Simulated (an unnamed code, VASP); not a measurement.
**TaN in VASP and in the unnamed code**

```
Ta N
1.0
     2.97388    0.00000    0.00000
    -1.48694    2.57545    0.00000
     0.00000    0.00000   22.48185
Ta N
8 8
Direct
  0.00000 0.00000 0.00000
  0.33333 0.66667 0.12478
  0.66667 0.33333 0.24963
  0.33333 0.66667 0.37496
  0.66667 0.33333 0.50000
  0.33333 0.66667 0.62504
  0.66667 0.33333 0.75037
  0.33333 0.66667 0.87522
  0.66667 0.33333 0.06030
  0.00000 0.00000 0.18957
  0.00000 0.00000 0.31259
  0.00000 0.00000 0.43751
  0.00000 0.00000 0.56249
  0.00000 0.00000 0.68741
  0.00000 0.00000 0.81043
  0.66667 0.33333 0.93970
```

Alike in both runs: functional PBE; k mesh 12 × 12 × 3; occupations gaussian, width 0.1 eV; no spin polarisation.

The unnamed code relaxed the structure, and its values are those at the end. VASP's run is a single point on that final structure, the one shown.

```csv
,VASP,unnamed code
version,VASP 6.6.1,unnamed code
potentials or method,"VASP PAW PBE potentials, release 64 (Ta_pv, N)","scalar-relativistic, plane waves, PAW"
plane-wave cutoff (eV),520,420
valence electrons in the cell,128,144
```

The unnamed code gave:

- gap on the k mesh at the Fermi level (eV): none
- pressure (GPa): 0.0
- rms of the force components (eV/Å): 0.001

Q: Estimate VASP's values.

A: gap on the k mesh at the Fermi level (eV): none; pressure (GPa): 0.7; rms of the force components (eV/Å): 0.004.

A gap of «none» marks a metal or a gap that the smearing closes. With one functional, cell and mesh, what is left measures potentials, basis and numerics. VASP's potentials hold 128 valence electrons a cell and the unnamed code's 144, so a difference there can come from the potentials and not from the codes.

Neither program's run includes spin-orbit coupling.

Cost of the runs:

- unnamed code: 11 min of wall time on 1 thread of an Arm Neoverse V2, started by `dft run input.yaml --threads 1 --pin off --max-ram 2560MiB --backend cpu --events-out ev --progress --plain --runs-dir out`.

Each run was timed once on a shared host, so it is rough. The unnamed code's time covers its whole relaxation, of 10 steps. The unnamed code was a development build.
